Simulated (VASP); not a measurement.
**Cd3S5: single point with PBE**

Crystal: Cd3S5.

```xyz
8
Lattice="6.9421 0.0000 0.0000 -3.4710 6.0120 0.0000 0.0000 0.0000 5.5427" Properties=species:S:1:pos:R:3 pbc="T T T"
Cd    3.4710    0.0000    2.7714
Cd   -1.7355    3.0060    2.7714
Cd    1.7355    3.0060    2.7714
S     0.0000    4.0080    1.0909
S     0.0000    4.0080    4.4518
S     3.4710    2.0040    4.4518
S     3.4710    2.0040    1.0909
S     0.0000    0.0000    2.7714
```

The cell was generated, and may not be a known phase.

| Quantity | Value |
| --- | --- |
| Program | VASP 6.6.1 |
| Task | single point |
| Functional | PBE |
| Potentials or basis | VASP PAW PBE potentials, release 64 (Cd, S) |
| Cutoff | 500 eV |
| k mesh | 3 × 3 × 3 |
| Occupations | gaussian, width 0.2 eV |
| Spin | no spin polarisation |
| Dipole correction | no |
| Further INCAR settings | ALGO = Normal; EDIFF = 1e-06; NBANDS = 43 |

```yaml
Pressure: 0.3 GPa
Largest_force: 0.061 eV/Å
Band_gap_on_the_k_mesh: zero (bands 33 and 34 overlap by 0.31 eV)
```

Forces in eV/Å, atoms in the order of the input:
```
Cd   0.000  0.000  0.000
Cd   0.000  0.000  0.000
Cd   0.000  0.000  0.000
S    0.000  0.000 -0.061
S    0.000  0.000  0.061
S    0.000  0.000  0.061
S    0.000  0.000 -0.061
S    0.000  0.000  0.000
```

Stress tensor (GPa, compression positive):
```
 0.45  0.00  0.00
 0.00  0.45  0.00
 0.00  0.00 -0.11
```

Levels at points of the mesh, in eV from the Fermi level:
```
           k point  band 31  band 32  band 33  band 34  band 35  band 36
(0.00, 0.00, 0.00)    -0.19    -0.19    -0.15     1.67     1.67     1.69
```

Run time: 81 s on 1 thread of Intel(R) Xeon(R) Processor (Emerald Rapids), with other jobs on the host, peak memory 0.34 GiB.

Caveat: the k points lie up to 0.38 Å⁻¹ apart; semilocal functionals underestimate gaps, and a narrow one can read as zero.
